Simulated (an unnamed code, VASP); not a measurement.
One calculation of Sn, two programs

```
Sn
1.0
    -3.10381    3.10381    1.43508
     3.10381   -3.10381    1.43508
     3.10381    3.10381   -1.43508
Sn
2
Direct
  0.75000 0.25000 0.50000
  0.00000 0.00000 0.00000
```

Alike in both runs: task single point; functional PBE; k mesh 18 × 18 × 18; occupations gaussian, width 0.15 eV; no spin polarisation.

|  | VASP | unnamed code |
| --- | --- | --- |
| version | VASP 6.6.1 | unnamed code |
| potentials or method | VASP PAW PBE potentials, release 64 (Sn_d) | scalar-relativistic, plane waves, PAW |
| plane-wave cutoff (eV) | 520 | 420 |
| valence electrons in the cell | 28 | 28 |

|  | VASP | unnamed code | unnamed code less VASP |
| --- | --- | --- | --- |
| gap on the k mesh at the Fermi level (eV) | none | none | - |
| pressure (GPa) | 3.5 | 3.6 | +0.08 |
| traceless stress, the component that is largest in VASP (GPa) | 9.72 | 9.74 | +0.023 |

A gap of «none» marks a metal or a gap that the smearing closes. With one functional, cell and mesh, what is left measures potentials, basis and numerics.

Time and hardware:

|  | VASP | unnamed code |
| --- | --- | --- |
| wall time | not given | 11 s |
| run on | 1 core | 1 thread |
| processor | Intel Xeon 6975P-C (Granite Rapids) | Intel Xeon 6975P-C (Granite Rapids) |
| launch command | `mpirun -np 1 vasp_std > vasp.out` | `dft run input.yaml --threads 1 --pin off --max-ram 2560MiB --backend cpu --events-out ev --progress --plain --runs-dir out` |

Each run was timed once on a host shared with other jobs, which can slow it. A time includes anything else that the run computed. The unnamed code was a development build.
